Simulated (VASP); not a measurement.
# Ti (Amm2) in VASP: further runs

The runs below take Ti through single point, with LDA.

Everything below comes from runs of VASP 6.6.1. Logs are shortened: lines on timing, memory, paths and dates and some standing lists are left out, and cuts for length are marked.

### Step 1. The cell of the first run

It takes space group Amm2 (No. 38, orthorhombic). The conventional cell has a = 2.817 Å, b = 4.525 Å, c = 7.838 Å, α = 90.00°, β = 90.00°, γ = 90.00°. Within 3.6 Å of Ti (site symmetry mm2) lie 14 Ti at 2.71 to 3.24 Å. Within 3.4 Å of Ti (site symmetry mm2) lie 11 Ti at 2.61 to 3.24 Å. Ti (site symmetry mm2) has 11 Ti at 2.61 to 3.11 Å within 3.4 Å.

### Step 2. Single point, LDA (atoms displaced along a vibrational mode, the cell strained)

The input, INCAR:

```
SYSTEM = Ti
PREC = Accurate ; ENCUT = 520
EDIFF = 1E-6 ; ISMEAR = 0
SIGMA = 0.15 ; LREAL = .FALSE.
LASPH = .TRUE. ; NELM = 100
ALGO = Fast ; ISIF = 2
LWAVE = .FALSE. ; LCHARG = .FALSE.
NBANDS = 25
```

The input, KPOINTS:

```
regular mesh
0
G
  12 12 14
  0 0 0
```

The input, POSCAR:

```
Ti
1.0
    4.5253908494      0.0000000000      0.0000000000
   -2.2626954247      3.9191034376      0.0000000000
    0.0000000000      0.0000000000      2.8167056119
Ti
3
Direct
   -0.0255530255     -0.0511060510      0.0000000000
    0.3461098461      0.6922196921      0.5000000000
    0.6794431794      0.3588863588      0.5000000000
```

Potentials or basis: VASP PAW LDA potentials, release 64 (Ti_sv).

Command:

```sh
$ cat potpaw_LDA.64/Ti_sv/POTCAR > POTCAR
$ mpirun -np 1 vasp_std > vasp.out
```

OUTCAR:

```text
SYSTEM = Ti
   PREC = Accurate
   ENCUT = 520
   EDIFF = 1E-6
   ISMEAR = 0
   LREAL = .FALSE.
   LASPH = .TRUE.
   NELM = 100
   ISIF = 2

 ion  position               nearest neighbor table
   1  0.974  0.949  0.000-   3 2.71   3 2.71   2 2.85   2 2.85   2 2.85   2 2.85
   2  0.346  0.692  0.500-   3 2.61   3 2.61   3 2.61   1 2.85   1 2.85   1 2.85   1 2.85
   3  0.679  0.359  0.500-   2 2.61   2 2.61   2 2.61   1 2.71   1 2.71

  LATTYP: Found a hexagonal cell.
 ALAT       =     4.5253908494
 C/A-ratio  =     0.6224226162

  Lattice vectors:

 A1 = (   4.5253908494,   0.0000000000,   0.0000000000)
 A2 = (  -2.2626954247,   3.9191034376,   0.0000000000)
 A3 = (   0.0000000000,   0.0000000000,   2.8167056119)

Analysis of symmetry for initial positions (statically):
=====================================================================
 Subroutine PRICEL returns:
 Original cell was already a primitive cell.

 Routine SETGRP: Setting up the symmetry group for a
 hexagonal supercell.

 Subroutine GETGRP returns: Found  4 space group operations
 (whereof  4 operations were pure point group operations)
 out of a pool of 24 trial point group operations.

The static configuration has the point symmetry C_2v.

Analysis of symmetry for dynamics (positions and initial velocities):
=====================================================================
 Subroutine PRICEL returns:
 Original cell was already a primitive cell.

 Routine SETGRP: Setting up the symmetry group for a
 hexagonal supercell.

 Subroutine GETGRP returns: Found  4 space group operations
 (whereof  4 operations were pure point group operations)
 out of a pool of 24 trial point group operations.

The dynamic configuration has the point symmetry C_2v.

 Subroutine INISYM returns: Found  4 space group operations
 (whereof  4 operations are pure point group operations),
 and found     1 'primitive' translations

----------------------------------------------------------------------------------------

                                     Primitive cell

  volume of cell :      49.9556

  direct lattice vectors                    reciprocal lattice vectors
     4.525390849  0.000000000  0.000000000     0.220975388  0.127580200  0.000000000
    -2.262695425  3.919103438  0.000000000     0.000000000  0.255160400  0.000000000
     0.000000000  0.000000000  2.816705612     0.000000000  0.000000000  0.355024677

  length of vectors
     4.525390849  4.525390849  2.816705612     0.255160400  0.255160400  0.355024677

  position of ions in fractional coordinates (direct lattice)
     0.974446974  0.948893949  0.000000000
     0.346109846  0.692219692  0.500000000
     0.679443179  0.358886359  0.500000000

  ion indices of the primitive-cell ions
   primitive index   ion index
                 1           1
                 2           2
                 3           3

----------------------------------------------------------------------------------------

 KPOINTS: regular mesh

Automatic generation of k-mesh.
 Grid dimensions read from file:
 generate k-points for:   12   12   14

 Generating k-lattice:

  Cartesian coordinates                     Fractional coordinates (reciprocal lattice)
     0.018414616  0.010631683  0.000000000     0.083333333 -0.000000000  0.000000000
     0.000000000  0.021263367  0.000000000     0.000000000  0.083333333  0.000000000
     0.000000000  0.000000000  0.025358905     0.000000000  0.000000000  0.071428571

  Length of vectors
     0.021263367  0.021263367  0.025358905

  Shift w.r.t. Gamma in fractional coordinates (k-lattice)
     0.000000000  0.000000000  0.000000000

 Subroutine IBZKPT returns following result:
 ===========================================

 Found    344 irreducible k-points:

 Following reciprocal coordinates:
            Coordinates               Weight
  0.000000  0.000000  0.000000      1.000000
  0.083333  0.000000  0.000000      4.000000
  0.000000  0.083333  0.000000      2.000000
  0.166667  0.000000  0.000000      4.000000
  0.000000  0.166667  0.000000      2.000000
  0.250000 -0.000000  0.000000      4.000000
[... 16 lines left out ...]
 -0.083333  0.416667  0.000000      4.000000
 -0.416667  0.333333  0.000000      4.000000
 [... further k-points ...]
   k-points           NKPTS =    344   k-points in BZ     NKDIM =    344   number of bands    NBANDS=     25
   number of dos      NEDOS =    301   number of ions     NIONS =      3
   total plane-waves  NPLWV =  31104
   dimension x,y,z NGX =    36 NGY =   36 NGZ =   24
   dimension x,y,z NGXF=    72 NGYF=   72 NGZF=   48
   ions per type =               3
   NGX,Y,Z   is equivalent  to a cutoff of  13.23, 13.23, 14.17 a.u.
   NGXF,Y,Z  is equivalent  to a cutoff of  26.45, 26.45, 28.33 a.u.
 SYSTEM =  Ti
   PREC   = accura    normal or accurate (medium, high low for compatibility)
   ISTART =      0    job   : 0-new  1-cont  2-samecut
   ICHARG =      2    charge: 1-file 2-atom 10-const
   ISPIN  =      1    spin polarized calculation?
   LNONCOLLINEAR =      F non collinear calculations
   LSORBIT =      F    spin-orbit coupling
   LASPH  =      T    aspherical Exc in radial PAW
   ENCUT  =  520.0 eV  38.22 Ry    6.18 a.u.   8.41  8.41  5.24*2*pi/ulx,y,z
   NELM   =    100;   NELMIN=  2; NELMDL= -5     # of ELM steps
   EDIFF  = 0.1E-05   stopping-criterion for ELM
   LREAL  =      F    real-space projection
   EDIFFG = 0.1E-04   stopping-criterion for IOM
   NSW    =      0    number of steps for IOM
   IBRION =     -1    ionic relax: 0-MD 1-quasi-New 2-CG
   NFREE  =      0    steps in history (QN), initial steepest desc. (CG)
   ISIF   =      2    stress and relaxation
   ISYM   =      2    0-nonsym 1-usesym 2-fastsym
   POTIM  = 0.5000    time-step for ionic-motion
   TEBEG  =    0.0;   TEEND  =   0.0 temperature during run
   PSTRESS=    0.0 pullay stress
   NELECT =      36.0000    total number of electrons
   NUPDOWN=      -1.0000    fix difference up-down
   EMIN   =  10.00;   EMAX   =-10.00  energy-range for DOS
   EFERMI =   0.00;   METHOD = LEGACY
   ISMEAR =     0;   SIGMA  =   0.15  broadening in eV -4-tet -1-fermi 0-gaus
   EFERMI_NEDOS =   21; number of points for ismear=-14 and -15
   IALGO  =     68    algorithm
   IMIX   =      4    mixing-type and parameters
     AMIX     =   0.40;   BMIX     =  1.00
     AMIX_MAG =   1.60;   BMIX_MAG =  1.00
  volume/ion in A,a.u.               =      16.65       112.37
  Fermi-wavevector in a.u.,A,eV,Ry     =   1.467735  2.773616 29.310286  2.154245
  Thomas-Fermi vector in A             =   2.583317
   LORBIT       =      0    0 simple, 1 ext, 2 COOP (PROOUT), +10 PAW based schemes
   GGA     = CA    functional components
   LHFCALC =     F    Hartree Fock is set to
   AEXX    =    0.0000 exact exchange contribution
   IVDW    =     0    specifies the selected vdW correction
   LEPSILON=     F    determine dielectric tensor
   LRPA    =     F    only Hartree local field effects (RPA)
 non-spin polarized calculation
 RMM-DIIS sequential band-by-band and
 Gauss-broadening in eV      SIGMA  =   0.15
  energy-cutoff  :      520.00
  volume of cell :       49.96
 maximum number of plane-waves:      1372
 NGX is ok and might be reduce to    36

 number of electron      36.0000000 magnetization

 Free energy of the ion-electron system (eV)
  ---------------------------------------------------
  ext. energy  EPLUGINS =         0.00000000
  ---------------------------------------------------
  free energy    TOTEN  =       -25.52856917 eV

  energy without entropy =      -25.49772454  energy(sigma->0) =      -25.51314686

 E-fermi :   8.4077     XC(G=0): -11.9616

 val. band max:        8.4074432972   @ k =   0.2500   0.2500   0.2857
 cond. band min:       8.4108982202   @ k =   0.4167   0.1667   0.1429
 fundamental gap:      0.0034549229
 Fermi energy:         8.4077477241

 k-point     1 :       0.0000    0.0000    0.0000
  band No.  band energies     occupation
      1     -47.6576      2.00000
      2     -47.4362      2.00000
      3     -47.2702      2.00000
      4     -24.5056      2.00000
      5     -24.4870      2.00000
      6     -24.2362      2.00000
[... 17 lines left out ...]
     24       9.9319      0.00000
     25      10.6717      0.00000

 k-point     2 :       0.0833    0.0000    0.0000
  band No.  band energies     occupation
      1     -47.6552      2.00000
      2     -47.4355      2.00000
      3     -47.2735      2.00000
      4     -24.5466      2.00000
      5     -24.4423      2.00000
      6     -24.2846      2.00000
[... 17 lines left out ...]
     24       9.9985      0.00000
     25      10.4994      0.00000

 k-point     3 :       0.0000    0.0833    0.0000
  band No.  band energies     occupation
      1     -47.6555      2.00000
      2     -47.4352      2.00000
      3     -47.2735      2.00000
      4     -24.5105      2.00000
      5     -24.5016      2.00000
      6     -24.2162      2.00000
[... 17 lines left out ...]
     24       9.8818      0.00000
     25      10.7528      0.00000

 k-point     4 :       0.1667    0.0000    0.0000
  band No.  band energies     occupation
      1     -47.6486      2.00000
      2     -47.4332      2.00000
      3     -47.2828      2.00000
      4     -24.5824      2.00000
      5     -24.4147      2.00000
      6     -24.2922      2.00000
[... 17 lines left out ...]
     24      10.2081      0.00000
     25      10.5254      0.00000

 k-point     5 :       0.0000    0.1667    0.0000
  band No.  band energies     occupation
      1     -47.6497      2.00000
      2     -47.4320      2.00000
      3     -47.2829      2.00000
      4     -24.5354      2.00000
      5     -24.5151      2.00000
      6     -24.1792      2.00000
[... 17 lines left out ...]
     24       9.9771      0.00000
     25      10.9333      0.00000

 k-point     6 :       0.2500   -0.0000    0.0000
  band No.  band energies     occupation
      1     -47.6395      2.00000
      2     -47.4286      2.00000
      3     -47.2971      2.00000
      4     -24.6058      2.00000
      5     -24.4157      2.00000
      6     -24.2529      2.00000
[... 17 lines left out ...]
     24      10.5229      0.00000
     25      10.7288      0.00000
[... 393 lines left out ...]
 k-point    21 :      -0.3333    0.2500    0.0000
  band No.  band energies     occupation
      1     -47.6333      2.00000
      2     -47.4248      2.00000
      3     -47.3075      2.00000
      4     -24.6135      2.00000
      5     -24.4057      2.00000
      6     -24.2371      2.00000
[... 17 lines left out ...]
     24      10.7571      0.00000
     25      10.8179      0.00000

 k-point    22 :       0.3333    0.0833    0.0000
  band No.  band energies     occupation
      1     -47.6264      2.00000
      2     -47.4148      2.00000
      3     -47.3248      2.00000
      4     -24.6169      2.00000
      5     -24.4053      2.00000
      6     -24.2161      2.00000
[... 17 lines left out ...]
     24      10.7664      0.00000
     25      11.0496      0.00000

 k-point    23 :      -0.0833    0.4167    0.0000
  band No.  band energies     occupation
      1     -47.6299      2.00000
      2     -47.4095      2.00000
      3     -47.3265      2.00000
      4     -24.6058      2.00000
      5     -24.4596      2.00000
      6     -24.1645      2.00000
[... 17 lines left out ...]
     24      10.7042      0.00000
     25      10.8252      0.00000

 k-point    24 :      -0.4167    0.3333    0.0000
  band No.  band energies     occupation
      1     -47.6255      2.00000
      2     -47.4162      2.00000
      3     -47.3245      2.00000
      4     -24.6214      2.00000
      5     -24.3893      2.00000
      6     -24.2137      2.00000
[... 17 lines left out ...]
     24      10.7824      0.00000
     25      11.1614      0.00000

 [... further k-points ...]

------------------------ aborting loop because EDIFF is reached ----------------------------------------

  FORCE on cell =-STRESS in cart. coord.  units (eV):
  Direction    XX          YY          ZZ          XY          YZ          ZX
  --------------------------------------------------------------------------------------
  -------------------------------------------------------------------------------------
  Total       -1.1730141     -0.5369885     -1.8001827      0.0000000      0.0000000      0.0000000
  in kB      -37.6209312    -17.2223063    -57.7354937      0.0000000      0.0000000      0.0000000
  external PRESSURE =     -37.5262437 kB  Pullay stress =       0.0000000 kB

 VOLUME and BASIS-vectors are now :
 -----------------------------------------------------------------------------
  energy-cutoff  :      520.00
  volume of cell :       49.96
      direct lattice vectors                 reciprocal lattice vectors
     4.525390849  0.000000000  0.000000000     0.220975388  0.127580200  0.000000000
    -2.262695425  3.919103438  0.000000000     0.000000000  0.255160400  0.000000000
     0.000000000  0.000000000  2.816705612     0.000000000  0.000000000  0.355024677

 POSITION                                       TOTAL-FORCE (eV/Angst)
 -----------------------------------------------------------------------------------
      2.26270      3.71881      0.00000         0.000000      1.319068      0.000000
      0.00000      2.71288      1.40835        -0.000000     -0.385531      0.000000
      2.26270      1.40651      1.40835        -0.000000     -0.933537      0.000000
 -----------------------------------------------------------------------------------
    total drift:                               -0.000001      0.002602     -0.000000

  FREE ENERGIE OF THE ION-ELECTRON SYSTEM (eV)
  ---------------------------------------------------
  free  energy   TOTEN  =       -25.5285691726 eV

  energy  without entropy=      -25.4977245429  energy(sigma->0) =      -25.51314686
```

Wall time 9.6 min (1 thread of Intel Xeon 6975P-C (Granite Rapids), shared host); peak memory 0.4 GiB.

Results:

| Item | Value |
| --- | --- |
| Free energy | -25.5286 eV |
| Pressure | -3.8 GPa |
| Largest force | 1.319 eV/Å |
| Band gap on the k mesh | zero (bands 18 and 19 overlap by 0.47 eV) |

Forces in eV/Å, atoms in the order of the input:
```
Ti   0.000  1.319  0.000
Ti   0.000 -0.386  0.000
Ti   0.000 -0.934  0.000
```

Stress tensor (GPa, compression positive):
```
-3.76  0.00  0.00
 0.00 -1.72  0.00
 0.00  0.00 -5.77
```

Caveat: the cell differs from its parent crystal (atoms displaced along a vibrational mode, the cell strained); the cell stands under tension; forces of over 1 eV/Å act on the atoms, so gaps and moduli don't describe the material at rest.

### Step 3. Single point, LDA (atoms displaced along a vibrational mode, the cell strained)

The input, INCAR:

```
SYSTEM = Ti
ALGO     = Fast           ! electronic algorithm
EDIFF    = 1E-6           ! SCF threshold, eV
ENCUT    = 520            ! plane-wave cutoff, eV
ISIF     = 2              ! what is computed and relaxed
ISMEAR   = 0              ! smearing method
LASPH    = .TRUE.         ! aspherical terms in the spheres
LCHARG   = .TRUE.         ! write CHGCAR
LELF     = .TRUE.         ! ELF
LREAL    = .FALSE.        ! projectors in reciprocal space
LVHAR    = .TRUE.       
LWAVE    = .FALSE.        ! write WAVECAR
NBANDS   = 25             ! bands
NELM     = 60             ! most SCF steps
PREC     = Accurate       ! precision mode
SIGMA    = 0.15           ! smearing width, eV
```

The input, KPOINTS:

```
k-points
0
G
  12 12 14
  0 0 0
```

The input, POSCAR:

```
Ti
1.0
    4.5253908494      0.0000000000      0.0000000000
   -2.2626954247      3.9191034376      0.0000000000
    0.0000000000      0.0000000000      2.8167056119
Ti
3
Direct
   -0.0170310266     -0.0340620533      0.0000000000
    0.3418488466      0.6836976933      0.5000000000
    0.6751821800      0.3503643600      0.5000000000
```

Potentials or basis: VASP PAW LDA potentials, release 64 (Ti_sv).

Command:

```sh
$ cat potpaw_LDA.64/Ti_sv/POTCAR > POTCAR
$ mpirun -np 1 vasp_std > vasp.out
```

It took 9.5 min on 1 thread of Intel Xeon 6975P-C (Granite Rapids), shared host; peak memory 0.4 GiB.

The run converged. Its results:

```yaml
Free_energy: -25.6285 eV
Pressure: -5.0 GPa
Largest_force: 0.706 eV/Å
Band_gap_on_the_k_mesh: zero (bands 18 and 19 overlap by 0.39 eV)
```

Forces on the atoms (eV/Å):
```
Ti   0.000  0.706  0.000
Ti   0.000 -0.224  0.000
Ti   0.000 -0.482  0.000
```

Stress tensor (GPa, compression positive):
```
-4.91  0.00  0.00
 0.00 -3.80  0.00
 0.00  0.00 -6.17
```

Levels at points of the mesh, in eV from the Fermi level:
| k point | band 15 | band 16 | band 17 | band 18 | band 19 | band 20 | band 21 | band 22 |
| --- | --- | --- | --- | --- | --- | --- | --- | --- |
| (0.00, 0.00, 0.00) | -0.77 | -0.76 | -0.51 | -0.51 | 0.03 | 0.82 | 1.30 | 1.40 |
| (0.50, 0.00, 0.00) | -2.67 | -0.72 | -0.40 | -0.29 | 0.15 | 0.62 | 0.94 | 1.31 |
| (0.00, 0.50, 0.00) | -2.65 | -0.69 | -0.63 | -0.19 | 0.36 | 0.63 | 0.94 | 1.36 |
| (0.00, 0.00, 0.50) | -2.15 | -1.66 | -1.65 | -1.63 | 1.09 | 1.10 | 1.24 | 1.25 |
| (0.50, 0.00, 0.50) | -1.77 | -1.29 | -0.66 | -0.59 | 0.34 | 0.90 | 1.00 | 1.14 |
| (0.00, 0.50, 0.50) | -1.77 | -1.17 | -0.66 | -0.63 | 0.44 | 0.81 | 0.97 | 0.98 |

Caveat: the cell differs from its parent crystal (atoms displaced along a vibrational mode, the cell strained); the cell stands under tension.

(Part 1 of 2 ends here.)
